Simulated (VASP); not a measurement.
# Ti16Si32H (a cell with a defect) in VASP: a series of runs

Runs on Ti16Si32H (a cell with a defect). Level: PBE. Tasks: single point.

Program: VASP 6.6.1. These are calculated values, not measurements. Logs are shortened: lines on timing, memory, paths and dates and some standing lists are left out, and cuts for length are marked.

## (1) The cell of the first run

The cell holds a defect, 49 atoms: a = 9.568 Å, b = 9.568 Å, c = 9.814 Å, α = 104.25°, β = 104.25°, γ = 119.67°.

## (2) Single point, PBE

INCAR

```
ALGO = Normal
EDIFF = 1E-6
ENCUT = 520
GGA = PE
ISIF = 2
ISMEAR = 1
LASPH = True
LCHARG = False
LREAL = Auto
LUSENCCL = False
LWAVE = False
NBANDS = 190
NELM = 100
PREC = Accurate
SIGMA = 0.1
```

KPOINTS

```
k-points
0
Gamma
  2 2 2
```

POSCAR

```
Ti16Si32H
1.0
    4.8081252000      8.2721766700      0.0000000000
    4.8081252000     -8.2721766700      0.0000000000
   -4.8081252000      0.0000000000     -8.5559772600
Ti Si H
16 32 1
Direct
    0.2505013613      0.2511089315     -0.0005031456
    0.3753805370      0.1251393181      0.2491477448
    0.2509964253      0.2523994110      0.4998351869
    0.3758317179      0.1262788860      0.7498170808
    0.2501536667      0.7508995290     -0.0005505565
    0.3776899198      0.6271343244      0.2523379962
    0.2492559639      0.7505504246      0.4987888296
    0.3763035429      0.6264223470      0.7502997559
    0.7474472401      0.2490694397     -0.0025844298
    0.8763824688      0.1271081293      0.2504287648
    0.7508714651      0.2509368069      0.4998040014
    0.8770217623      0.1275922048      0.7514262974
    0.7503860668      0.7511193717      0.0002790724
    0.8755515334      0.6263586470      0.2497905699
    0.7501450818      0.7510473346      0.5001918470
    0.8761332169      0.6263655729      0.7503792304
    0.4165313430      0.0819391909     -0.0015176605
    0.0825554337      0.4195887605      0.0026367272
    0.0271977390      0.4524785936      0.2474801558
    0.2072135873      0.2878611248      0.2472900828
    0.4183496100      0.0839816931      0.5001421719
    0.0806359888      0.4170194365      0.5025655006
    0.0428658566      0.4581021098      0.7514125338
    0.2081341119      0.2942053565      0.7499837371
    0.4177128352      0.5829902692     -0.0005423329
    0.0826525544      0.9185819237     -0.0005394753
    0.0433956430      0.9580246659      0.2498471022
    0.2078299231      0.7962648937      0.2488847373
    0.4332832705      0.5791674960      0.5068624897
    0.0825655648      0.9196721602      0.4999665126
    0.0439325841      0.9586291781      0.7501489470
    0.2074427362      0.7930319255      0.7494131718
    0.9183263844      0.0848842716      0.0008322880
    0.5824542489      0.4187348952     -0.0005418442
    0.5440454345      0.4577964114      0.2492591890
    0.7035031491      0.2917993491      0.2486575020
    0.9185231859      0.0832672541      0.5002233404
    0.5850245680      0.4162597524      0.4997220950
    0.5439693206      0.4585605749      0.7507767612
    0.7079871058      0.2938853019      0.7494958544
    0.9174557807      0.5829574620     -0.0007003570
    0.5829435054      0.9187009694      0.0000110734
    0.5433009999      0.9583888446      0.2491749296
    0.7085726716      0.7944631766      0.2503142959
    0.9177361525      0.5835150419      0.4999703831
    0.5861566896      0.9230095320      0.5011094022
    0.5426547383      0.9567631306      0.7485190223
    0.7131026573      0.7993040925      0.7539514102
    0.2639705843      0.5806606930      0.3779563302
```

Potentials or basis: VASP PAW PBE potentials, release 64 (Ti_sv, Si, H).

Started as:

```sh
$ cat potpaw_PBE.64/Ti_sv/POTCAR potpaw_PBE.64/Si/POTCAR potpaw_PBE.64/H/POTCAR > POTCAR
$ mpirun -np 1 vasp_std > vasp.out
```

OUTCAR:

```text
EDIFF = 1E-6
   ENCUT = 520
   GGA = PE
   ISIF = 2
   ISMEAR = 1
   LASPH = True
   LREAL = Auto
   NELM = 100
   PREC = Accurate

 ion  position               nearest neighbor table
   1  0.251  0.251  0.999-  20 2.54  31 2.55  24 2.55  35 2.56  25 2.76  34 2.76  26 2.76  33 2.77
                            17 2.77  18 2.78
   2  0.375  0.125  0.249-  38 2.55  26 2.55  17 2.55  21 2.56  36 2.73  28 2.73  20 2.74  27 2.76
                            35 2.77  43 2.77
   3  0.251  0.252  0.500-  20 2.55  24 2.56  39 2.56  27 2.56  29 2.69  37 2.77  30 2.77  22 2.77
                            21 2.78  38 2.78
   4  0.376  0.126  0.750-  17 2.55  21 2.55  34 2.55  30 2.56  39 2.76  31 2.76  40 2.76  32 2.77
                            24 2.78  47 2.78
   5  0.250  0.751  0.999-  23 2.54  28 2.55  32 2.55  43 2.55  17 2.76  42 2.76  41 2.77  18 2.77
                            26 2.77  25 2.78
   6  0.378  0.627  0.252-  49 1.83  46 2.56  18 2.56  25 2.57  29 2.62  44 2.76  43 2.77  35 2.78
                            20 2.80  28 2.80  19 2.89
   7  0.249  0.751  0.499-  49 1.85  32 2.56  47 2.56  28 2.57  19 2.59  45 2.76  21 2.77  30 2.78
                            22 2.79  46 2.79  29 2.94
   8  0.376  0.626  0.750-  25 2.55  42 2.55  22 2.56  29 2.56  47 2.75  24 2.76  32 2.78  39 2.78
                            23 2.78  48 2.79
   9  0.747  0.249  0.997-  19 2.50  40 2.54  47 2.55  36 2.57  17 2.76  42 2.76  18 2.76  41 2.77
[... 5 lines left out ...]
  12  0.877  0.128  0.751-  46 2.55  33 2.55  18 2.56  37 2.56  48 2.74  23 2.75  24 2.76  47 2.77
                            40 2.77  31 2.78
  13  0.750  0.751  0.000-  48 2.54  44 2.55  39 2.55  27 2.55  34 2.76  25 2.76  26 2.77  42 2.77
                            33 2.77  41 2.77
  14  0.876  0.626  0.250-  41 2.55  45 2.56  34 2.56  30 2.56  19 2.69  35 2.75  27 2.76  28 2.77
                            44 2.77  36 2.78
  15  0.750  0.751  0.500-  44 2.56  31 2.56  35 2.56  48 2.56  29 2.67  37 2.76  30 2.76  45 2.77
                            46 2.78  38 2.78
  16  0.876  0.626  0.750-  41 2.55  26 2.55  38 2.55  45 2.55  32 2.76  40 2.76  39 2.76  31 2.76
                            23 2.77  48 2.78
  17  0.417  0.082  0.998-  36 2.53  32 2.53   4 2.55   2 2.55  42 2.73   9 2.76   5 2.76   1 2.77
                            26 2.78  34 2.80
  18  0.083  0.420  0.003-  23 2.55  12 2.56   6 2.56  19 2.56  41 2.72   9 2.76   5 2.77  33 2.78
                             1 2.78  25 2.80
  19  0.027  0.452  0.247-  49 1.82   9 2.50  18 2.56  22 2.57   7 2.59  14 2.69  36 2.70  10 2.72
                            20 2.85  28 2.85   6 2.89  45 3.14
  20  0.207  0.288  0.247-  33 2.52   1 2.54   3 2.55  29 2.60   2 2.74  27 2.75  10 2.76  35 2.79
                             6 2.80  19 2.85
  21  0.418  0.084  0.500-  40 2.54  28 2.54   4 2.55   2 2.56  46 2.72  38 2.76  11 2.77   7 2.77
                             3 2.78  30 2.79
  22  0.081  0.417  0.503-  23 2.52  10 2.55   8 2.56  19 2.57  45 2.73  11 2.73  37 2.77   3 2.77
                             7 2.79  29 2.92
  23  0.043  0.458  0.751-  22 2.52   5 2.54  18 2.55  11 2.56  24 2.72  12 2.75  16 2.77  40 2.78
                             8 2.78  32 2.79
  24  0.208  0.294  0.750-  25 2.53  37 2.54   1 2.55   3 2.56  23 2.72  12 2.76   8 2.76   4 2.78
                            39 2.79  31 2.79
  25  0.418  0.583  0.999-  24 2.53   8 2.55  44 2.55   6 2.57  34 2.72   1 2.76  13 2.76   5 2.78
                            42 2.79  18 2.80
  26  0.083  0.919  0.999-  31 2.54  27 2.54  16 2.55   2 2.55  33 2.74   1 2.76  13 2.77   5 2.77
                            17 2.78  41 2.79
  27  0.043  0.958  0.250-  30 2.54  26 2.54  13 2.55   3 2.56  28 2.70  20 2.75  14 2.76   2 2.76
                            10 2.78  44 2.79
  28  0.208  0.796  0.249-  21 2.54  41 2.54   5 2.55   7 2.57  27 2.70   2 2.73  14 2.77  43 2.79
                             6 2.80  19 2.85
  29  0.433  0.579  0.507-  49 1.80  48 2.49   8 2.56  20 2.60  38 2.60   6 2.62  15 2.67   3 2.69
[... 33 lines left out ...]
   PSTRESS=    0.0 pullay stress
   NELECT =     321.0000    total number of electrons
   NUPDOWN=      -1.0000    fix difference up-down
   EMIN   =  10.00;   EMAX   =-10.00  energy-range for DOS
   EFERMI =   0.00;   METHOD = LEGACY
   ISMEAR =     1;   SIGMA  =   0.10  broadening in eV -4-tet -1-fermi 0-gaus
   EFERMI_NEDOS =   21; number of points for ismear=-14 and -15
   IALGO  =     38    algorithm
   IMIX   =      4    mixing-type and parameters
     AMIX     =   0.40;   BMIX     =  1.00
     AMIX_MAG =   1.60;   BMIX_MAG =  1.00
  volume/ion in A,a.u.               =      13.89        93.73
  Fermi-wavevector in a.u.,A,eV,Ry     =   1.274319  2.408113 22.094345  1.623889
  Thomas-Fermi vector in A             =   2.407093
   LORBIT       =      0    0 simple, 1 ext, 2 COOP (PROOUT), +10 PAW based schemes
   GGA     = PE    functional components
   LHFCALC =     F    Hartree Fock is set to
   AEXX    =    0.0000 exact exchange contribution
   IVDW    =     0    specifies the selected vdW correction
   LEPSILON=     F    determine dielectric tensor
   LRPA    =     F    only Hartree local field effects (RPA)
 non-spin polarized calculation
 Methfessel and Paxton  Order N= 1 SIGMA  =   0.10
  energy-cutoff  :      520.00
  volume of cell :      680.61
 maximum number of plane-waves:     18342
 NGX is ok and might be reduce to    72

 number of electron     321.0000014 magnetization

 Free energy of the ion-electron system (eV)
  ---------------------------------------------------
  ext. energy  EPLUGINS =         0.00000000
  ---------------------------------------------------
  free energy    TOTEN  =      -328.89246560 eV

  energy without entropy =     -328.89184511  energy(sigma->0) =     -328.89225877

 E-fermi :  10.1773     XC(G=0): -11.6886

 val. band max:       10.1771335672   @ k =   0.5000   0.5000   0.5000
 cond. band min:      10.2004914897   @ k =   0.0000   0.0000   0.0000
 fundamental gap:      0.0233579225
 Fermi energy:        10.1773366800

 k-point     1 :       0.0000    0.0000    0.0000
  band No.  band energies     occupation
      1     -46.3098      2.00000
      2     -46.2966      2.00000
      3     -46.2145      2.00000
      4     -46.2071      2.00000
      5     -46.2034      2.00000
      6     -46.1995      2.00000
[... 1389 lines left out ...]
    171      11.1931     -0.00000
    172      11.2287     -0.00000
 [bands above 172 left out]

------------------------ aborting loop because EDIFF is reached ----------------------------------------

  FORCE on cell =-STRESS in cart. coord.  units (eV):
  Direction    XX          YY          ZZ          XY          YZ          ZX
  --------------------------------------------------------------------------------------
  -------------------------------------------------------------------------------------
  Total        3.1101564      4.3014579     -3.6492941      0.5864625     -0.3109447     -0.4969697
  in kB        7.3214587     10.1258402     -8.5906152      1.3805610     -0.7319789     -1.1698907
  external PRESSURE =       2.9522279 kB  Pullay stress =       0.0000000 kB

 VOLUME and BASIS-vectors are now :
 -----------------------------------------------------------------------------
  energy-cutoff  :      520.00
  volume of cell :      680.61
      direct lattice vectors                 reciprocal lattice vectors
     4.808125200  8.272176670  0.000000000     0.103990637  0.060443583 -0.058438678
     4.808125200 -8.272176670  0.000000000     0.103990637 -0.060443583 -0.058438678
    -4.808125200  0.000000000 -8.555977260     0.000000000  0.000000000 -0.116877356

 POSITION                                       TOTAL-FORCE (eV/Angst)
 -----------------------------------------------------------------------------------
     -2.39390     -0.00503     -8.55167         0.002577     -0.005235      0.006950
      1.20863      2.07004     -2.13170         0.008423     -0.001392      0.007159
      0.01712     -0.01161     -4.27658         0.004267     -0.008680     -0.007747
     -1.19100      2.06435     -6.41542         0.002767     -0.002351      0.003532
      0.00771     -4.14226     -8.55127         0.007267     -0.004014      0.008669
      3.61805     -2.06345     -2.15900         0.005156      0.005356     -0.001107
[... 41 lines left out ...]
      3.64675     -0.71307     -6.45079        -0.003278     -0.002161     -0.000722
      2.24383     -2.61972     -3.23379        -0.002308      0.010146     -0.007170
 -----------------------------------------------------------------------------------
    total drift:                                0.126634     -0.081924     -0.007315

  FREE ENERGIE OF THE ION-ELECTRON SYSTEM (eV)
  ---------------------------------------------------
  free  energy   TOTEN  =      -328.8924655957 eV

  energy  without entropy=     -328.8918451072  energy(sigma->0) =     -328.89225877
```

Wall time 4.9 min (1 × NVIDIA H100 80GB with 1 thread of AMD EPYC 7R13 (Zen 3), shared host); peak memory 2 GiB.

Results:

* Free energy: -328.8925 eV
* Pressure: 0.3 GPa
* Largest force: 0.014 eV/Å
* Band gap on the k mesh: zero (an odd number of electrons rules out a gap without spin polarisation)

Forces on the atoms (eV/Å):
```
Ti   0.003 -0.005  0.007
Ti   0.008 -0.001  0.007
Ti   0.004 -0.009 -0.008
Ti   0.003 -0.002  0.004
Ti   0.007 -0.004  0.009
Ti   0.005  0.005 -0.001
Ti   0.002 -0.009 -0.004
Ti   0.007  0.001 -0.010
Ti   0.000 -0.010  0.001
Ti  -0.001 -0.004 -0.008
Ti   0.007  0.002  0.000
Ti   0.004 -0.005 -0.001
Ti   0.010 -0.004 -0.003
Ti   0.003 -0.012  0.003
Ti   0.007 -0.011 -0.002
Ti   0.006  0.001 -0.012
Si  -0.002  0.003  0.002
Si  -0.002  0.001 -0.003
Si  -0.005  0.003  0.010
Si  -0.004  0.000  0.004
Si  -0.003  0.005  0.002
Si  -0.004 -0.001 -0.005
Si  -0.003  0.004 -0.001
Si  -0.002  0.000  0.001
Si  -0.003  0.002  0.001
Si  -0.002  0.002  0.001
Si  -0.001  0.002  0.000
Si  -0.001 -0.001  0.001
Si   0.001  0.003 -0.003
Si  -0.003  0.001  0.002
Si  -0.002  0.003  0.000
Si  -0.001  0.001  0.003
Si  -0.002  0.002  0.000
Si  -0.003  0.002  0.002
Si  -0.001  0.003  0.001
Si  -0.002 -0.001  0.001
Si  -0.002  0.003  0.000
Si  -0.002  0.001  0.000
Si  -0.004  0.003 -0.001
Si  -0.001  0.000  0.001
Si  -0.002  0.004  0.001
Si  -0.002  0.003 -0.001
Si  -0.002  0.002  0.003
Si  -0.002  0.001  0.001
Si  -0.002  0.005  0.002
Si   0.000  0.000 -0.001
Si  -0.004  0.003  0.003
Si  -0.003 -0.002 -0.001
H   -0.002  0.010 -0.007
```

Stress tensor (GPa, compression positive):
```
 0.73  0.14 -0.12
 0.14  1.01 -0.07
-0.12 -0.07 -0.86
```

Levels at points of the mesh, in eV from the Fermi level:
```
           k point  band 156  band 157  band 158  band 159  band 160  band 161  band 162  band 163  band 164  band 165
(0.00, 0.00, 0.00)     -0.15     -0.13     -0.01     -0.01      0.02      0.05      0.63      0.65      0.72      0.75
(0.50, 0.00, 0.00)     -0.64     -0.52     -0.51     -0.39     -0.35      0.18      0.21      0.26      0.27      0.49
(0.00, 0.50, 0.50)     -0.65     -0.54     -0.52     -0.38     -0.34      0.19      0.21      0.25      0.27      0.50
(0.00, 0.50, 0.00)     -0.65     -0.51     -0.51     -0.36     -0.35      0.19      0.21      0.26      0.27      0.51
(0.50, 0.00, 0.50)     -0.63     -0.52     -0.50     -0.36     -0.36      0.19      0.20      0.26      0.28      0.51
(0.50, 0.50, 0.00)     -0.61     -0.60     -0.58     -0.21     -0.20     -0.18     -0.16      0.59      0.62      0.63
(0.00, 0.00, 0.50)     -0.74     -0.72     -0.71     -0.13     -0.11     -0.09     -0.06      0.54      0.56      0.58
(0.50, 0.50, 0.50)     -0.46     -0.43     -0.42     -0.20     -0.17     -0.04      0.00      0.33      0.36      0.45
```

Caveat: the k points lie up to 0.42 Å⁻¹ apart, too coarse for converged energies and pressures of a metal; an odd number of electrons without spin polarisation forces a metal; a magnetic or distorted state may lie lower.

## (3) Single point, PBE

INCAR

```
SYSTEM = Ti16Si32H
ALGO = Normal ; EDIFF = 1E-7
ENCUT = 520 ; GGA = PE
ISIF = 2 ; ISMEAR = 1
LASPH = .TRUE. ; LCHARG = .TRUE.
LELF = .TRUE. ; LREAL = Auto
LUSENCCL = .FALSE. ; LVHAR = .TRUE.
LWAVE = .FALSE. ; NBANDS = 190
NELM = 60 ; PREC = Accurate
SIGMA = 0.1
```

KPOINTS

```
k-points
0
G
  2 2 2
  0 0 0
```

POSCAR

```
Ti16Si32H
1.0
    4.8081252000      8.2721766700      0.0000000000
    4.8081252000     -8.2721766700      0.0000000000
   -4.8081252000      0.0000000000     -8.5559772600
Ti Si H
16 32 1
Direct
    0.2497657888      0.2494182723      0.0004935700
    0.3745586790      0.1232463100      0.2504342699
    0.2501871932      0.2504795217      0.5011410025
    0.3750669267      0.1245010977      0.7507521309
    0.2492864755      0.7492454530     -0.0000057780
    0.3763309156      0.6251684690      0.2514831952
    0.2479390979      0.7484929008      0.4978649852
    0.3754460369      0.6247158124      0.7508193915
    0.7485519149      0.2480142999     -0.0011752796
    0.8747294936      0.1247095859      0.2504913194
    0.7492104714      0.2485726827      0.4998573075
    0.8781869080      0.1266475199      0.7529248536
    0.7494682915      0.7492507423     -0.0001125249
    0.8754561598      0.6245798058      0.2500578470
    0.7500618540      0.7493253913      0.5005059571
    0.8751929565      0.6245664498      0.7499775392
    0.4174445977      0.0814254521      0.0002991033
    0.0829981689      0.4190025887      0.0018098189
    0.0393517574      0.4525554333      0.2491414968
    0.2072545392      0.2917037615      0.2501534905
    0.4184116212      0.0877956047      0.5030286831
    0.0823301531      0.4172877574      0.5011051472
    0.0426499979      0.4569618396      0.7502743977
    0.2090362938      0.2936865956      0.7517777931
    0.4181608346      0.5826507482      0.0008868802
    0.0816159856      0.9170960433     -0.0005040223
    0.0405620597      0.9594096065      0.2505631579
    0.1922474215      0.7965014921      0.2433678597
    0.4177488459      0.5793555923      0.5013871695
    0.0814927197      0.9178169778      0.5009999009
    0.0431347582      0.9569716820      0.7508207819
    0.2079007488      0.7926202327      0.7507877863
    0.9176213059      0.0817536584      0.0008002278
    0.5816306225      0.4169962163      0.0001226078
    0.5430627534      0.4560368671      0.2503422618
    0.7070630316      0.2923804690      0.2500582048
    0.9219708097      0.0838292830      0.5016086564
    0.5821563179      0.4175988803      0.5004218004
    0.5429349620      0.4570679067      0.7507912739
    0.7072490404      0.2907610924      0.7494477947
    0.9124338911      0.5762839357     -0.0037364309
    0.5827461608      0.9175615654     -0.0011363102
    0.5449675218      0.9586331797      0.2476933182
    0.7078670148      0.7921391538      0.2503237253
    0.9170284062      0.5812161943      0.4999711093
    0.5983485731      0.9232484047      0.5028828967
    0.5429938750      0.9560165179      0.7476619244
    0.7081523537      0.7927382453      0.7509923685
    0.3613385898      0.7948634344      0.3721141407
```

Potentials or basis: VASP PAW PBE potentials, release 64 (Ti_sv, Si, H).

Started as:

```sh
$ cat potpaw_PBE.64/Ti_sv/POTCAR potpaw_PBE.64/Si/POTCAR potpaw_PBE.64/H/POTCAR > POTCAR
$ mpirun -np 1 vasp_std > vasp.out
```

Wall time 6.1 min (1 × NVIDIA H100 80GB with 1 thread of AMD EPYC 7R13 (Zen 3), shared host); peak memory 2.1 GiB.

It converged, with:

| Item | Value |
| --- | --- |
| Free energy | -328.8920 eV |
| Pressure | 0.3 GPa |
| Largest force | 0.018 eV/Å |
| Band gap on the k mesh | zero (an odd number of electrons rules out a gap without spin polarisation) |

Forces on the atoms (eV/Å):
```
Ti  -0.009  0.003 -0.004
Ti  -0.003  0.008  0.001
Ti   0.003 -0.002 -0.008
Ti  -0.009  0.001 -0.009
Ti  -0.004  0.002  0.011
Ti  -0.005  0.017 -0.001
Ti  -0.006 -0.013 -0.006
Ti   0.000  0.003 -0.010
Ti  -0.006  0.000  0.003
Ti  -0.007 -0.003 -0.011
Ti  -0.002  0.003  0.009
Ti   0.006  0.012 -0.004
Ti  -0.007 -0.003  0.008
Ti   0.001  0.009 -0.001
Ti  -0.013  0.005 -0.003
Ti  -0.003  0.016 -0.001
Si   0.002 -0.001  0.001
Si   0.000 -0.002 -0.001
Si   0.003  0.000  0.002
Si   0.001 -0.004 -0.001
Si   0.004 -0.001  0.003
Si  -0.001 -0.002 -0.001
Si   0.002 -0.003  0.002
Si   0.001 -0.004 -0.003
Si   0.000  0.001  0.000
Si   0.003 -0.002  0.003
Si   0.001  0.000  0.000
Si  -0.002 -0.004  0.002
Si   0.005 -0.002  0.001
Si   0.003 -0.002 -0.001
Si   0.002  0.002 -0.002
Si   0.001 -0.006  0.000
Si   0.002 -0.002 -0.001
Si   0.002 -0.003  0.002
Si   0.000 -0.001  0.001
Si   0.003 -0.004  0.002
Si   0.004  0.003 -0.001
Si   0.003 -0.001  0.000
Si   0.001 -0.001 -0.002
Si   0.003 -0.002  0.001
Si   0.004  0.001  0.000
Si   0.001 -0.002  0.002
Si   0.003  0.001  0.004
Si   0.001 -0.005  0.001
Si   0.002 -0.001  0.002
Si   0.003 -0.001 -0.004
Si   0.004 -0.001  0.005
Si   0.000 -0.004  0.001
H    0.006 -0.008  0.008
```

Stress tensor (GPa, compression positive):
```
 0.75  0.14 -0.11
 0.14  1.01 -0.07
-0.11 -0.07 -0.86
```

Levels at points of the mesh, in eV from the Fermi level:
```csv
k point,band 156,band 157,band 158,band 159,band 160,band 161,band 162,band 163,band 164,band 165
"(0.00, 0.00, 0.00)",-0.15,-0.13,-0.01,-0.01,0.02,0.05,0.63,0.65,0.72,0.75
"(0.50, 0.00, 0.00)",-0.64,-0.52,-0.51,-0.39,-0.35,0.18,0.21,0.26,0.27,0.49
"(0.00, 0.50, 0.50)",-0.64,-0.54,-0.52,-0.38,-0.34,0.19,0.21,0.25,0.27,0.50
"(0.00, 0.50, 0.00)",-0.65,-0.51,-0.51,-0.36,-0.35,0.19,0.21,0.26,0.27,0.51
"(0.50, 0.00, 0.50)",-0.63,-0.52,-0.50,-0.36,-0.36,0.19,0.20,0.26,0.28,0.51
"(0.50, 0.50, 0.00)",-0.61,-0.60,-0.58,-0.21,-0.20,-0.18,-0.16,0.59,0.62,0.63
"(0.00, 0.00, 0.50)",-0.74,-0.72,-0.71,-0.13,-0.11,-0.09,-0.06,0.54,0.56,0.58
"(0.50, 0.50, 0.50)",-0.46,-0.43,-0.42,-0.20,-0.17,-0.04,0.00,0.33,0.36,0.45
```

Caveat: the k points lie up to 0.42 Å⁻¹ apart, too coarse for converged energies and pressures of a metal; an odd number of electrons without spin polarisation forces a metal; a magnetic or distorted state may lie lower.

The gap in the log of VASP goes by the Fermi energy; the results here count the filled bands.